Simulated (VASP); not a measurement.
# FeCo (Pm-3m) in VASP: notebook

The runs below take FeCo through relaxation of cell and atoms, with RPBE.

Everything below comes from runs of VASP 6.6.1. Logs are shortened: lines on timing, memory, paths and dates and some standing lists are left out, and cuts for length are marked.

### 1 The cell of the first run

Symmetry: Pm-3m, No. 221, cubic system. The conventional cell has a = 2.885 Å, b = 2.885 Å, c = 2.885 Å, α = 90.00°, β = 90.00°, γ = 90.00°. Co (site symmetry m-3m) has 8 Fe at 2.50 Å and 6 Co at 2.89 Å within 3.3 Å. Fe (site symmetry m-3m) has 8 Co at 2.50 Å and 6 Fe at 2.89 Å within 3.3 Å.

### 2 Relaxation of cell and atoms, RPBE, collinear spin, ferromagnetic start (12.01 Å³/atom)

Contents of POSCAR:

```
FeCo
1.0
    2.8852889685      0.0000000000      0.0000000000
    0.0000000000      2.8852889685      0.0000000000
    0.0000000000      0.0000000000      2.8852889685
Co Fe
1 1
Direct
    0.0000000000      0.0000000000      0.0000000000
    0.5000000000      0.5000000000      0.5000000000
```

Contents of INCAR.step1:

```
SYSTEM = FeCo
GGA = RP
ISPIN = 2
MAGMOM = 2 3
LORBIT = 11
ISMEAR = 0
SIGMA = 0.07
LWAVE = .False.
LCHARG = .False.
NSW = 80
PREC = Accurate
LASPH = .True.
LREAL = .False.
ALGO = Normal
EDIFF = 1E-6
NELM = 200
GGA_COMPAT = .False.
IBRION = 2
ISIF = 3
EDIFFG = -0.005
NELMIN = 4
ENCUT = 400
LMAXMIX = 4
KPAR = 2
POTIM = 0.5
```

Contents of INCAR.step3:

```
SYSTEM = FeCo
GGA = RP
ISPIN = 2
MAGMOM = 2 3
LORBIT = 11
ISMEAR = 0
SIGMA = 0.07
LWAVE = .False.
LCHARG = .False.
PREC = Accurate
LASPH = .True.
LREAL = .False.
ALGO = Normal
EDIFF = 1E-6
NELM = 200
GGA_COMPAT = .False.
ISIF = 2
ENCUT = 400
LMAXMIX = 4
KPAR = 2
```

Contents of KPOINTS:

```
Automatic mesh
0
Gamma
  10 10 10
  0 0 0
```

Potentials or basis: VASP PAW PBE potentials, release 64 (Co, Fe).

On the command line:

```bash
> cat potpaw_PBE.64/Co/POTCAR potpaw_PBE.64/Fe/POTCAR > POTCAR
> cp INCAR.step1 INCAR
> cp POSCAR.step1 POSCAR
> mpirun -np 2 vasp_std > vasp.out
> cp CONTCAR POSCAR
> mpirun -np 2 vasp_std > vasp.out
> cp CONTCAR POSCAR
> cp INCAR.step3 INCAR
> mpirun -np 2 vasp_std > vasp.out
```

OUTCAR:

```text
SYSTEM = FeCo
   GGA = RP
   ISPIN = 2
   LORBIT = 11
   ISMEAR = 0
   PREC = Accurate
   LASPH = .True.
   LREAL = .False.
   EDIFF = 1E-6
   NELM = 200
   ISIF = 2
   ENCUT = 400

 Found     56 irreducible k-points:

 Following reciprocal coordinates:
            Coordinates               Weight
  0.000000  0.000000  0.000000      1.000000
  0.100000  0.000000  0.000000      6.000000
  0.200000  0.000000  0.000000      6.000000
  0.300000  0.000000  0.000000      6.000000
  0.400000  0.000000  0.000000      6.000000
  0.500000  0.000000  0.000000      3.000000
   k-points           NKPTS =     56   k-points in BZ     NKDIM =     56   number of bands    NBANDS=     15
   number of dos      NEDOS =    301   number of ions     NIONS =      2
   total plane-waves  NPLWV =   8000
   dimension x,y,z NGX =    20 NGY =   20 NGZ =   20
   dimension x,y,z NGXF=    40 NGYF=   40 NGZF=   40
   ions per type =               1   1
   NGX,Y,Z   is equivalent  to a cutoff of  11.59, 11.59, 11.59 a.u.
   NGXF,Y,Z  is equivalent  to a cutoff of  23.17, 23.17, 23.17 a.u.
 SYSTEM =  FeCo
   PREC   = accura    normal or accurate (medium, high low for compatibility)
   ISTART =      0    job   : 0-new  1-cont  2-samecut
   ICHARG =      2    charge: 1-file 2-atom 10-const
   ISPIN  =      2    spin polarized calculation?
   LNONCOLLINEAR =      F non collinear calculations
   LSORBIT =      F    spin-orbit coupling
   LASPH  =      T    aspherical Exc in radial PAW
   ENCUT  =  400.0 eV  29.40 Ry    5.42 a.u.   4.68  4.68  4.68*2*pi/ulx,y,z
   NELM   =    200;   NELMIN=  2; NELMDL=  0     # of ELM steps
   EDIFF  = 0.1E-05   stopping-criterion for ELM
   LREAL  =      F    real-space projection
   EDIFFG = 0.1E-04   stopping-criterion for IOM
   NSW    =      0    number of steps for IOM
   IBRION =     -1    ionic relax: 0-MD 1-quasi-New 2-CG
   NFREE  =      0    steps in history (QN), initial steepest desc. (CG)
   ISIF   =      2    stress and relaxation
   ISYM   =      2    0-nonsym 1-usesym 2-fastsym
   POTIM  = 0.5000    time-step for ionic-motion
   TEBEG  =    0.0;   TEEND  =   0.0 temperature during run

   SCALEE = 1.0000    scale energy and forces
   PSTRESS=    0.0 pullay stress
   NELECT =      17.0000    total number of electrons
   NUPDOWN=      -1.0000    fix difference up-down
   EMIN   =  10.00;   EMAX   =-10.00  energy-range for DOS
   EFERMI =   0.00;   METHOD = LEGACY
   ISMEAR =     0;   SIGMA  =   0.07  broadening in eV -4-tet -1-fermi 0-gaus
   EFERMI_NEDOS =   21; number of points for ismear=-14 and -15
   IALGO  =     38    algorithm
   IMIX   =      4    mixing-type and parameters
     AMIX     =   0.40;   BMIX     =  1.00
     AMIX_MAG =   1.60;   BMIX_MAG =  1.00
  volume/ion in A,a.u.               =      11.82        79.75
  Fermi-wavevector in a.u.,A,eV,Ry     =   1.466768  2.771790 29.271692  2.151409
  Thomas-Fermi vector in A             =   2.582466
   LORBIT       =     11    0 simple, 1 ext, 2 COOP (PROOUT), +10 PAW based schemes
   GGA     = RP    functional components
   LHFCALC =     F    Hartree Fock is set to
   AEXX    =    0.0000 exact exchange contribution
   IVDW    =     0    specifies the selected vdW correction
   LEPSILON=     F    determine dielectric tensor
   LRPA    =     F    only Hartree local field effects (RPA)

   CSHIFT  =0.1000    complex shift for real part using Kramers Kronig

   OMEGAMAX=  -1.0    maximum frequency
 spin polarized calculation
 Gauss-broadening in eV      SIGMA  =   0.07
  energy-cutoff  :      400.00
  volume of cell :       23.64
 maximum number of plane-waves:       449
 NGX is ok and might be reduce to    20
   NGX =  9   NGY =  9   NGZ =  9

 number of electron      16.9999997 magnetization       4.6182170

 Free energy of the ion-electron system (eV)
  ---------------------------------------------------
  ext. energy  EPLUGINS =         0.00000000
  ---------------------------------------------------
  free energy    TOTEN  =       -14.45484068 eV

  energy without entropy =      -14.45137506  energy(sigma->0) =      -14.45310787

 E-fermi :   7.9503     XC(G=0): -12.7992

 val. band max:        7.9350696561   @ k =   0.3000   0.3000   0.3000
 cond. band min:       7.9796374738   @ k =   0.3000   0.2000   0.0000
 fundamental gap:      0.0445678176
 Fermi energy:         7.9502917406

 spin component 1

 k-point     1 :       0.0000    0.0000    0.0000
  band No.  band energies     occupation
      1      -0.9224      1.00000
      2       2.6005      1.00000
      3       2.6005      1.00000
      4       4.7995      1.00000
      5       4.7995      1.00000
      6       4.7995      1.00000
      7       5.8169      1.00000
      8       5.8169      1.00000
      9       6.8941      1.00000
     10       6.8941      1.00000
     11       6.8941      1.00000
     12      16.8693      0.00000
     13      16.8693      0.00000
     14      16.8693      0.00000
     15      22.2694      0.00000

 k-point     2 :       0.1000    0.0000    0.0000
  band No.  band energies     occupation
      1      -0.7237      1.00000
      2       2.6782      1.00000
      3       2.6798      1.00000
      4       4.7983      1.00000
      5       4.7983      1.00000
      6       4.8481      1.00000
      7       5.7403      1.00000
      8       5.8471      1.00000
      9       6.7532      1.00000
     10       6.7532      1.00000
     11       6.8419      1.00000
     12      15.4700      0.00000
     13      17.2241      0.00000
     14      17.2241      0.00000
     15      22.3382      0.00000

 k-point     3 :       0.2000    0.0000    0.0000
  band No.  band energies     occupation
      1      -0.1444      1.00000
      2       2.8844      1.00000
      3       2.9045      1.00000
      4       4.8066      1.00000
      5       4.8066      1.00000
      6       4.9909      1.00000
      7       5.5166      1.00000
      8       5.9348      1.00000
      9       6.3976      1.00000
     10       6.3976      1.00000
     11       6.6909      1.00000
     12      12.9728      0.00000
     13      18.2177      0.00000
     14      18.2177      0.00000
     15      22.5523      0.00000
[... 19 lines left out ...]
 k-point     5 :       0.4000    0.0000    0.0000
  band No.  band energies     occupation
      1       1.8247      1.00000
      2       3.1550      1.00000
      3       3.7073      1.00000
      4       4.7180      1.00000
      5       4.9536      1.00000
      6       4.9536      1.00000
      7       5.4928      1.00000
      8       5.5646      1.00000
      9       5.5646      1.00000
     10       6.1713      1.00000
     11       6.3710      1.00000
     12       8.4567      0.00000
     13      21.5461      0.00000
     14      21.5461      0.00000
     15      23.5168      0.00000

 k-point     6 :       0.5000    0.0000    0.0000
  band No.  band energies     occupation
      1       2.7053      1.00000
      2       2.7860      1.00000
      3       4.1445      1.00000
      4       4.2812      1.00000
      5       5.0663      1.00000
      6       5.0663      1.00000
      7       5.3448      1.00000
      8       5.3448      1.00000
      9       5.7251      1.00000
     10       5.9360      1.00000
     11       6.9517      1.00000
     12       7.1584      1.00000
     13      23.5696      0.00000
     14      23.5696      0.00000
     15      23.7309      0.00000

 [... further k-points ...]

 spin component 2

 k-point     1 :       0.0000    0.0000    0.0000
  band No.  band energies     occupation
      1      -0.8178      1.00000
      2       4.5990      1.00000
      3       4.5990      1.00000
      4       6.8083      1.00000
      5       6.8083      1.00000
      6       6.8083      1.00000
      7       8.7762      0.00000
      8       8.7763      0.00000
      9       9.3972      0.00000
     10       9.3972      0.00000
     11       9.3972      0.00000
     12      17.0687      0.00000
     13      17.0687      0.00000
     14      17.0687      0.00000
     15      23.2486      0.00000

 k-point     2 :       0.1000    0.0000    0.0000
  band No.  band energies     occupation
      1      -0.6184      1.00000
      2       4.6560      1.00000
      3       4.6942      1.00000
      4       6.7966      1.00000
      5       6.7966      1.00000
      6       6.8581      1.00000
      7       8.6742      0.00000
      8       8.8145      0.00000
      9       9.2051      0.00000
     10       9.2051      0.00000
     11       9.3421      0.00000
     12      15.9059      0.00000
     13      17.4792      0.00000
     14      17.4792      0.00000
     15      23.2960      0.00000

 k-point     3 :       0.2000    0.0000    0.0000
  band No.  band energies     occupation
      1      -0.0332      1.00000
      2       4.7689      1.00000
      3       4.9722      1.00000
      4       6.7751      1.00000
      5       6.7752      1.00000
      6       7.0021      1.00000
      7       8.3771      0.00000
      8       8.7483      0.00000
      9       8.7483      0.00000
     10       8.9147      0.00000
     11       9.1860      0.00000
     12      13.7492      0.00000
     13      18.5892      0.00000
     14      18.5892      0.00000
     15      23.4452      0.00000
[... 19 lines left out ...]
 k-point     5 :       0.4000    0.0000    0.0000
  band No.  band energies     occupation
      1       2.0710      1.00000
      2       4.3073      1.00000
      3       5.9587      1.00000
      4       6.8006      1.00000
      5       6.8006      1.00000
      6       7.3419      1.00000
      7       7.4416      1.00000
      8       7.8338      0.99071
      9       7.8338      0.99068
     10       8.7198      0.00000
     11       9.1221      0.00000
     12      10.4222      0.00000
     13      22.0939      0.00000
     14      22.0939      0.00000
     15      24.1383      0.00000

 k-point     6 :       0.5000    0.0000    0.0000
  band No.  band energies     occupation
      1       3.2414      1.00000
      2       3.3972      1.00000
      3       6.4027      1.00000
      4       6.8286      1.00000
      5       6.8286      1.00000
      6       6.8888      1.00000
      7       7.5547      1.00000
      8       7.6714      1.00000
      9       7.6715      1.00000
     10       8.6021      0.00000
     11       9.1407      0.00000
     12       9.9934      0.00000
     13      24.1119      0.00000
     14      24.1119      0.00000
     15      24.3423      0.00000

 [... further k-points ...]

------------------------ aborting loop because EDIFF is reached ----------------------------------------

  FORCE on cell =-STRESS in cart. coord.  units (eV):
  Direction    XX          YY          ZZ          XY          YZ          ZX
  --------------------------------------------------------------------------------------
  -------------------------------------------------------------------------------------
  Total        0.0056952      0.0056952      0.0056952      0.0000000      0.0000000     -0.0000000
  in kB        0.3860352      0.3860352      0.3860352      0.0000000      0.0000000     -0.0000000
  external PRESSURE =       0.3860352 kB  Pullay stress =       0.0000000 kB

 VOLUME and BASIS-vectors are now :
 -----------------------------------------------------------------------------
  energy-cutoff  :      400.00
  volume of cell :       23.64
      direct lattice vectors                 reciprocal lattice vectors
     2.869875244  0.000000000  0.000000000     0.348447202  0.000000000  0.000000000
     0.000000000  2.869875244  0.000000000     0.000000000  0.348447202  0.000000000
     0.000000000  0.000000000  2.869875244     0.000000000  0.000000000  0.348447202

 POSITION                                       TOTAL-FORCE (eV/Angst)
 -----------------------------------------------------------------------------------
      0.00000      0.00000      0.00000         0.000000      0.000000      0.000000
      1.43494      1.43494      1.43494         0.000000      0.000000      0.000000
 -----------------------------------------------------------------------------------
    total drift:                               -0.000000      0.000000     -0.000000

  FREE ENERGIE OF THE ION-ELECTRON SYSTEM (eV)
  ---------------------------------------------------
  free  energy   TOTEN  =       -14.4548406840 eV

  energy  without entropy=      -14.4513750570  energy(sigma->0) =      -14.45310787

 total charge

# of ion       s       p       d       tot
------------------------------------------
    1        0.475   0.495   7.217   8.187
    2        0.464   0.511   6.114   7.088
--------------------------------------------------
tot          0.939   1.006  13.330  15.275

 magnetization (x)

# of ion       s       p       d       tot
------------------------------------------
    1       -0.012  -0.055   1.861   1.794
    2        0.002  -0.045   2.897   2.855
--------------------------------------------------
tot         -0.010  -0.100   4.758   4.649
```

It took 66 s on 2 MPI ranks of Intel Xeon Platinum 8259CL at 2.50GHz (Skylake/Cascade Lake), shared host; peak memory 0.14 GiB.

What came out:

- Free energy: -14.4548 eV
- Relaxed volume: 11.82 Å³/atom
- Relaxed cell: a = 2.870 Å, b = 2.870 Å, c = 2.870 Å, α = 90.00°, β = 90.00°, γ = 90.00°
- Space group after relaxing (to 0.1 Å): Pm-3m (No. 221)
- Energy gained by relaxing: 0.9 meV/atom
- Ionic steps: 4
- Pressure after relaxing: 0.0 GPa
- Net moment: 4.62 μB per cell
- Site moments: Co +1.79; Fe +2.85 μB
- Valence electrons inside the program's atomic spheres: Co 8.19; Fe 7.09

Step by step:
```tsv
step	energy change (eV)	largest force (eV/Å)	pressure (GPa)	volume (Å³)
1	0.0000	0.0000	-2.52	24.02
2	-0.0015	0.0000	1.93	23.37
3	-0.0031	0.0000	0.00	23.64
4	-0.0018	0.0000	0.04	23.64
```

Final structure:
```
Co Fe
1.0
     2.86988    0.00000    0.00000
     0.00000    2.86988    0.00000
     0.00000    0.00000    2.86988
Co Fe
1 1
Direct
  0.00000 0.00000 0.00000
  0.50000 0.50000 0.50000
```

Levels at points of the mesh, in eV from the Fermi level:
Spin up:
```csv
k point,band 8,band 9,band 10,band 11,band 12,band 13,band 14,band 15
"(0.00, 0.00, 0.00)",-2.13,-1.06,-1.06,-1.06,8.92,8.92,8.92,14.32
"(0.50, 0.00, 0.00)",-2.61,-2.23,-2.01,-1.00,-0.79,15.62,15.62,15.78
"(0.50, 0.50, 0.00)",-1.94,-0.83,-0.83,-0.15,-0.15,5.80,5.98,17.45
"(0.50, 0.50, 0.50)",-2.00,-1.90,-1.90,7.39,7.39,7.39,7.47,7.47
```
Spin down:
| k point | band 2 | band 3 | band 4 | band 5 | band 6 | band 7 | band 8 | band 9 | band 10 | band 11 |
| --- | --- | --- | --- | --- | --- | --- | --- | --- | --- | --- |
| (0.00, 0.00, 0.00) | -3.35 | -3.35 | -1.14 | -1.14 | -1.14 | 0.83 | 0.83 | 1.45 | 1.45 | 1.45 |
| (0.50, 0.00, 0.00) | -4.55 | -1.55 | -1.12 | -1.12 | -1.06 | -0.40 | -0.28 | -0.28 | 0.65 | 1.19 |
| (0.50, 0.50, 0.00) | -4.03 | -2.23 | -2.23 | -0.13 | -0.13 | 0.53 | 0.62 | 0.79 | 1.46 | 1.65 |
| (0.50, 0.50, 0.50) | -2.57 | -2.57 | -2.17 | -2.17 | -2.17 | 0.66 | 0.66 | 1.51 | 1.51 | 8.14 |

Caveat: the PAW data sets were made with another functional, which shifts forces and pressure a little.

[end of part 1 of 2]
